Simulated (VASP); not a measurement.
# Al5As (P4mm) in VASP: single point with PBE

Aim: the single point of Al5As with PBE.

All numbers are computed with VASP 6.6.1; they aren't measurements. Logs are shortened: lines on timing, memory, paths and dates and some standing lists are left out, and cuts for length are marked.

### Step 1. The cell of the first run

The typed cell holds 6 atoms: a = 6.178 Å, b = 6.178 Å, c = 3.813 Å, α = 90.00°, β = 90.00°, γ = 90.00°.

The cell was generated, and may not be a known phase.

### Step 2. Single point, PBE

INCAR

```
PREC = Accurate
ENCUT = 500
EDIFF = 1E-6
ISMEAR = 0
SIGMA = 0.2
LREAL = False
LASPH = True
NELM = 120
ALGO = Normal
ISIF = 2
LWAVE = False
LCHARG = False
GGA = PE
NBANDS = 19
GGA_COMPAT = False
```

KPOINTS

```
Automatic mesh
0
Gamma
  3 3 4
```

POSCAR

```
Al5As
1.0
    6.1777311246      0.0000000000      0.0000000000
    0.0000000000      6.1777311246      0.0000000000
    0.0000000000      0.0000000000      3.8134736483
Al As
5 1
Direct
    0.1969021626      0.5000000000      0.1026965997
    0.8030978374      0.5000000000      0.1026965997
    0.5000000000      0.1969021626      0.1026965997
    0.5000000000      0.8030978374      0.1026965997
    0.5000000000      0.5000000000      0.6018687379
    0.0000000000      0.0000000000      0.1022359732
```

Potentials or basis: VASP PAW PBE potentials, release 64 (Al, As).

Run with:

```bash
cat potpaw_PBE.64/Al/POTCAR potpaw_PBE.64/As/POTCAR > POTCAR
mpirun -np 1 vasp_std > vasp.out
```

OUTCAR:

```text
PREC = Accurate
   ENCUT = 500
   EDIFF = 1E-6
   ISMEAR = 0
   LREAL = False
   LASPH = True
   NELM = 120
   ISIF = 2
   GGA = PE

 ion  position               nearest neighbor table
   1  0.197  0.500  0.103-   2 2.43   3 2.65   4 2.65   5 2.67   5 2.67
   2  0.803  0.500  0.103-   1 2.43   3 2.65   4 2.65   5 2.67   5 2.67
   3  0.500  0.197  0.103-   4 2.43   2 2.65   1 2.65   5 2.67   5 2.67
   4  0.500  0.803  0.103-   3 2.43   2 2.65   1 2.65   5 2.67   5 2.67
   5  0.500  0.500  0.602-   1 2.67   2 2.67   3 2.67   4 2.67   1 2.67   2 2.67   3 2.67   4 2.67

   6  0.000  0.000  0.102-

  LATTYP: Found a simple tetragonal cell.
 ALAT       =     6.1777311246
 C/A-ratio  =     0.6172935616

  Lattice vectors:

 A1 = (   6.1777311246,   0.0000000000,   0.0000000000)
 A2 = (   0.0000000000,   6.1777311246,   0.0000000000)
 A3 = (   0.0000000000,   0.0000000000,   3.8134736483)

Analysis of symmetry for initial positions (statically):
=====================================================================
 Subroutine PRICEL returns:
 Original cell was already a primitive cell.

 Routine SETGRP: Setting up the symmetry group for a
 simple tetragonal supercell.

 Subroutine GETGRP returns: Found  8 space group operations
 (whereof  8 operations were pure point group operations)
 out of a pool of 16 trial point group operations.

The static configuration has the point symmetry C_4v.

Analysis of symmetry for dynamics (positions and initial velocities):
=====================================================================
 Subroutine PRICEL returns:
 Original cell was already a primitive cell.

 Routine SETGRP: Setting up the symmetry group for a
 simple tetragonal supercell.

 Subroutine GETGRP returns: Found  8 space group operations
 (whereof  8 operations were pure point group operations)
 out of a pool of 16 trial point group operations.

The dynamic configuration has the point symmetry C_4v.

 Subroutine INISYM returns: Found  8 space group operations
 (whereof  8 operations are pure point group operations),
 and found     1 'primitive' translations

----------------------------------------------------------------------------------------

                                     Primitive cell

  volume of cell :     145.5388

  direct lattice vectors                    reciprocal lattice vectors
     6.177731125  0.000000000  0.000000000     0.161871726  0.000000000  0.000000000
     0.000000000  6.177731125  0.000000000     0.000000000  0.161871726  0.000000000
     0.000000000  0.000000000  3.813473648     0.000000000  0.000000000  0.262228113

  length of vectors
     6.177731125  6.177731125  3.813473648     0.161871726  0.161871726  0.262228113

  position of ions in fractional coordinates (direct lattice)
     0.196902163  0.500000000  0.102696600
     0.803097837  0.500000000  0.102696600
     0.500000000  0.196902163  0.102696600
     0.500000000  0.803097837  0.102696600
     0.500000000  0.500000000  0.601868738
     0.000000000  0.000000000  0.102235973

  ion indices of the primitive-cell ions
   primitive index   ion index
                 1           1
                 2           2
                 3           3
                 4           4
                 5           5
                 6           6

----------------------------------------------------------------------------------------

 KPOINTS: Automatic mesh

Automatic generation of k-mesh.
 Grid dimensions read from file:
 generate k-points for:    3    3    4

 Generating k-lattice:

  Cartesian coordinates                     Fractional coordinates (reciprocal lattice)
     0.053957242  0.000000000  0.000000000     0.333333333  0.000000000  0.000000000
     0.000000000  0.053957242  0.000000000     0.000000000  0.333333333  0.000000000
     0.000000000  0.000000000  0.065557028     0.000000000  0.000000000  0.250000000

  Length of vectors
     0.053957242  0.053957242  0.065557028

  Shift w.r.t. Gamma in fractional coordinates (k-lattice)
     0.000000000  0.000000000  0.000000000

 Subroutine IBZKPT returns following result:
 ===========================================

 Found      9 irreducible k-points:

 Following reciprocal coordinates:
            Coordinates               Weight
  0.000000  0.000000  0.000000      1.000000
  0.333333  0.000000  0.000000      4.000000
  0.333333  0.333333  0.000000      4.000000
  0.000000  0.000000  0.250000      2.000000
  0.333333  0.000000  0.250000      8.000000
  0.333333  0.333333  0.250000      8.000000
  0.000000  0.000000  0.500000      1.000000
  0.333333  0.000000  0.500000      4.000000
  0.333333  0.333333  0.500000      4.000000
   k-points           NKPTS =      9   k-points in BZ     NKDIM =      9   number of bands    NBANDS=     19
   number of dos      NEDOS =    301   number of ions     NIONS =      6
   total plane-waves  NPLWV =  64512
   dimension x,y,z NGX =    48 NGY =   48 NGZ =   28
   dimension x,y,z NGXF=    96 NGYF=   96 NGZF=   56
   ions per type =               5   1
   NGX,Y,Z   is equivalent  to a cutoff of  12.92, 12.92, 12.21 a.u.
   NGXF,Y,Z  is equivalent  to a cutoff of  25.83, 25.83, 24.41 a.u.
 SYSTEM =  unknown system
   PREC   = accura    normal or accurate (medium, high low for compatibility)
   ISTART =      0    job   : 0-new  1-cont  2-samecut
   ICHARG =      2    charge: 1-file 2-atom 10-const
   ISPIN  =      1    spin polarized calculation?
   LNONCOLLINEAR =      F non collinear calculations
   LSORBIT =      F    spin-orbit coupling
   LASPH  =      T    aspherical Exc in radial PAW
   ENCUT  =  500.0 eV  36.75 Ry    6.06 a.u.  11.26 11.26  6.95*2*pi/ulx,y,z
   NELM   =    120;   NELMIN=  2; NELMDL= -5     # of ELM steps
   EDIFF  = 0.1E-05   stopping-criterion for ELM
   LREAL  =      F    real-space projection
   EDIFFG = 0.1E-04   stopping-criterion for IOM
   NSW    =      0    number of steps for IOM
   IBRION =     -1    ionic relax: 0-MD 1-quasi-New 2-CG
   NFREE  =      0    steps in history (QN), initial steepest desc. (CG)
   ISIF   =      2    stress and relaxation
   ISYM   =      2    0-nonsym 1-usesym 2-fastsym
   POTIM  = 0.5000    time-step for ionic-motion
   TEBEG  =    0.0;   TEEND  =   0.0 temperature during run
   PSTRESS=    0.0 pullay stress
   NELECT =      20.0000    total number of electrons
   NUPDOWN=      -1.0000    fix difference up-down
   EMIN   =  10.00;   EMAX   =-10.00  energy-range for DOS
   EFERMI =   0.00;   METHOD = LEGACY
   ISMEAR =     0;   SIGMA  =   0.20  broadening in eV -4-tet -1-fermi 0-gaus
   EFERMI_NEDOS =   21; number of points for ismear=-14 and -15
   IALGO  =     38    algorithm
   IMIX   =      4    mixing-type and parameters
     AMIX     =   0.40;   BMIX     =  1.00
     AMIX_MAG =   1.60;   BMIX_MAG =  1.00
  volume/ion in A,a.u.               =      24.26       163.69
  Fermi-wavevector in a.u.,A,eV,Ry     =   0.844809  1.596458  9.710511  0.713702
  Thomas-Fermi vector in A             =   1.959897
   LORBIT       =      0    0 simple, 1 ext, 2 COOP (PROOUT), +10 PAW based schemes
   GGA     = PE    functional components
   LHFCALC =     F    Hartree Fock is set to
   AEXX    =    0.0000 exact exchange contribution
   IVDW    =     0    specifies the selected vdW correction
   LEPSILON=     F    determine dielectric tensor
   LRPA    =     F    only Hartree local field effects (RPA)
 non-spin polarized calculation
 Gauss-broadening in eV      SIGMA  =   0.20
  energy-cutoff  :      500.00
  volume of cell :      145.54
 maximum number of plane-waves:      3722
 NGX is ok and might be reduce to    48

 number of electron      20.0000000 magnetization

 Free energy of the ion-electron system (eV)
  ---------------------------------------------------
  ext. energy  EPLUGINS =         0.00000000
  ---------------------------------------------------
  free energy    TOTEN  =       -20.26956716 eV

  energy without entropy =      -20.18913144  energy(sigma->0) =      -20.22934930

 E-fermi :   3.8364     XC(G=0):  -8.6828

 val. band max:        3.7453726359   @ k =   0.0000   0.0000   0.2500
 cond. band min:       3.8584693116   @ k =   0.3333   0.0000   0.2500
 fundamental gap:      0.1130966757
 Fermi energy:         3.8364165823

 k-point     1 :       0.0000    0.0000    0.0000
  band No.  band energies     occupation
      1      -6.5751      2.00000
      2      -4.9264      2.00000
      3      -1.2113      2.00000
      4      -1.2113      2.00000
      5      -0.9005      2.00000
      6       0.5667      2.00000
[... 11 lines left out ...]
     18       8.7820      0.00000
     19       9.2114      0.00000

 k-point     2 :       0.3333    0.0000    0.0000
  band No.  band energies     occupation
      1      -6.3851      2.00000
      2      -5.1666      2.00000
      3      -2.1093      2.00000
      4      -0.9794      2.00000
      5      -0.5988      2.00000
      6       1.0267      2.00000
[... 11 lines left out ...]
     18       8.8026      0.00000
     19       8.9286      0.00000

 k-point     3 :       0.3333    0.3333    0.0000
  band No.  band energies     occupation
      1      -6.2675      2.00000
      2      -5.0947      2.00000
      3      -2.6679      2.00000
      4      -2.2784      2.00000
      5       1.2624      2.00000
      6       1.7728      2.00000
[... 11 lines left out ...]
     18       7.7400      0.00000
     19       8.7556      0.00000

 k-point     4 :       0.0000    0.0000    0.2500
  band No.  band energies     occupation
      1      -6.2876      2.00000
      2      -4.4397      2.00000
      3      -0.6995      2.00000
      4      -0.6995      2.00000
      5      -0.4575      2.00000
      6       0.2746      2.00000
[... 77 lines left out ...]
     18       8.9375      0.00000
     19       9.8136      0.00000

 k-point     8 :       0.3333    0.0000    0.5000
  band No.  band energies     occupation
      1      -5.8642      2.00000
      2      -3.5336      2.00000
      3      -1.8277      2.00000
      4      -0.8142      2.00000
      5       0.4922      2.00000
      6       0.5328      2.00000
[... 11 lines left out ...]
     18       8.9546      0.00000
     19       9.6169      0.00000

 k-point     9 :       0.3333    0.3333    0.5000
  band No.  band energies     occupation
      1      -5.7976      2.00000
      2      -3.3862      2.00000
      3      -1.7147      2.00000
      4      -1.4340      2.00000
      5      -0.9751      2.00000
      6       1.2934      2.00000
[... 11 lines left out ...]
     18       7.9105      0.00000
     19       8.5635      0.00000

------------------------ aborting loop because EDIFF is reached ----------------------------------------

  FORCE on cell =-STRESS in cart. coord.  units (eV):
  Direction    XX          YY          ZZ          XY          YZ          ZX
  --------------------------------------------------------------------------------------
  -------------------------------------------------------------------------------------
  Total        0.1467931      0.1467931     -0.3532559      0.0000000      0.0000000      0.0000000
  in kB        1.6159859      1.6159859     -3.8888510      0.0000000      0.0000000      0.0000000
  external PRESSURE =      -0.2189597 kB  Pullay stress =       0.0000000 kB

 VOLUME and BASIS-vectors are now :
 -----------------------------------------------------------------------------
  energy-cutoff  :      500.00
  volume of cell :      145.54
      direct lattice vectors                 reciprocal lattice vectors
     6.177731125  0.000000000  0.000000000     0.161871726  0.000000000  0.000000000
     0.000000000  6.177731125  0.000000000     0.000000000  0.161871726  0.000000000
     0.000000000  0.000000000  3.813473648     0.000000000  0.000000000  0.262228113

 POSITION                                       TOTAL-FORCE (eV/Angst)
 -----------------------------------------------------------------------------------
      1.21641      3.08887      0.39163        -0.019625      0.000000     -0.008453
      4.96132      3.08887      0.39163         0.019625      0.000000     -0.008453
      3.08887      1.21641      0.39163        -0.000000     -0.019625     -0.008453
      3.08887      4.96132      0.39163        -0.000000      0.019625     -0.008453
      3.08887      3.08887      2.29521         0.000000     -0.000000      0.032887
      0.00000      0.00000      0.38987         0.000000      0.000000      0.000923
 -----------------------------------------------------------------------------------
    total drift:                               -0.000000      0.000000      0.000052

  FREE ENERGIE OF THE ION-ELECTRON SYSTEM (eV)
  ---------------------------------------------------
  free  energy   TOTEN  =       -20.2695671558 eV

  energy  without entropy=      -20.1891314354  energy(sigma->0) =      -20.22934930
```

It took 22 s on 1 thread of Intel Xeon 8481C, shared host; peak memory 0.24 GiB.

Results:

```yaml
Free_energy: -20.2696 eV
Pressure: 0.0 GPa
Largest_force: 0.033 eV/Å
Band_gap_on_the_k_mesh: zero (bands 10 and 11 overlap by 2.11 eV)
```

Forces in eV/Å, atoms in the order of the input:
```
Al  -0.020  0.000 -0.008
Al   0.020  0.000 -0.008
Al   0.000 -0.020 -0.008
Al   0.000  0.020 -0.008
Al   0.000  0.000  0.033
As   0.000  0.000  0.001
```

Caveat: the k points lie up to 0.41 Å⁻¹ apart, too coarse for converged energies and pressures of a metal.

The gap in the log of VASP goes by the Fermi energy; the results here count the filled bands.